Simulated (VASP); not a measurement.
Wanted: the native input for a VASP 6.6.1 run.

| Item | Value |
| --- | --- |
| Task | single point |
| Functional | PBE |
| Potentials or basis | VASP PAW PBE potentials, release 64 (Cd_sv_GW, S) |
| Cutoff | 630 eV |
| k mesh | 6 × 6 × 4 |
| Occupations | gaussian, width 0.02 eV |
| Spin | no spin polarisation |
| Dipole correction | no |
| Further INCAR settings | ALGO = Normal; EDIFF = 1e-06; NBANDS = 34 |

The structure of CdS5 lies in POSCAR:

```
CdS5
1.0
    2.9812331219     -3.3194706827      0.0243104739
    2.9812331219      3.3194706827      0.0243104739
   -2.6822611823      0.0000000000      8.8380358408
Cd S
1 5
Direct
    0.0322018277      0.9677981723      0.0000000000
    0.7052603230      0.1887998574      0.6713392720
    0.9377446995      0.0622553005      0.5000000000
    0.8112001426      0.2947396770      0.3286607280
    0.5953124665      0.9357194593      0.1438413770
    0.0642805407      0.4046875335      0.8561586230
```

These files were run (other wordings do the same):

INCAR

```
SYSTEM = CdS5
PREC = Accurate
ENCUT = 630
EDIFF = 1E-6
ISMEAR = 0
SIGMA = 0.02
LREAL = .False.
LASPH = .True.
NELM = 120
ALGO = Normal
ISIF = 2
LWAVE = .False.
LCHARG = .False.
GGA = PE
NBANDS = 34
GGA_COMPAT = .False.
```

KPOINTS

```
regular mesh
0
Gamma
  6 6 4
  0 0 0
```

Potentials or basis: VASP PAW PBE potentials, release 64 (Cd_sv_GW, S).

Run with:

```console
$ cat potpaw_PBE.64/Cd_sv_GW/POTCAR potpaw_PBE.64/S/POTCAR > POTCAR
$ mpirun -np 1 vasp_std > vasp.out
```

It gave:

| Property | Result |
| --- | --- |
| Pressure | -0.3 GPa |
| Largest force | 0.118 eV/Å |
| Band gap on the k mesh | 1.40 eV (least direct gap 1.62 eV) |

Wall time 4.1 min on 1 thread of Intel(R) Xeon(R) Platinum 8488C (Sapphire Rapids), with other jobs on the host, peak memory 0.58 GiB.
